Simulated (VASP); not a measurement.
CaZn2Ge2, 5 atoms in the cell. The structure is tetragonal, space group I4/mmm (No. 139). The conventional cell has a = 3.731 Å, b = 3.731 Å, c = 9.951 Å, α = 90.00°, β = 90.00°, γ = 90.00°. Ca (site symmetry 4/mmm) has 10 Ge at 2.86 to 3.86 Å and 8 Zn at 3.11 Å and 4 Ca at 3.73 Å within 3.9 Å. Within 3.2 Å of Zn (site symmetry -4m2) lie 4 Ge at 2.32 Å and 4 Zn at 2.64 Å and 4 Ca at 3.11 Å. Within 2.9 Å of Ge (site symmetry 4mm) lie 1 Ge at 2.23 Å and 4 Zn at 2.32 Å and 4 Ca at 2.86 Å. 

| Quantity | Value |
| --- | --- |
| Program | VASP 6.6.1 |
| Task | single point |
| Functional | PBEsol |
| Potentials or basis | VASP PAW PBE potentials, release 64 (Ca_sv, Zn, Ge_d) |
| Cutoff | 520 eV |
| k mesh | 14 × 14 × 14 |
| Occupations | gaussian, width 0.1 eV |
| Spin | no spin polarisation |
| Dipole correction | no |
| Further INCAR settings | ALGO = Fast; EDIFF = 1e-06; NBANDS = 39 |

Potentials or basis: VASP PAW PBE potentials, release 64 (Ca_sv, Zn, Ge_d).

Launch:

```console
$ cat potpaw_PBE.64/Ca_sv/POTCAR potpaw_PBE.64/Zn/POTCAR potpaw_PBE.64/Ge_d/POTCAR > POTCAR
$ mpirun -np 1 vasp_std > vasp.out
```

Hardware: 1 thread of Intel(R) Xeon(R) Platinum 8488C (Sapphire Rapids) (shared host).

Estimate the wall time of this run.

It took 32 min on 1 thread of Intel(R) Xeon(R) Platinum 8488C (Sapphire Rapids), on a shared host, peak memory 0.74 GiB. Counts: scf iterations 28, k points 244.
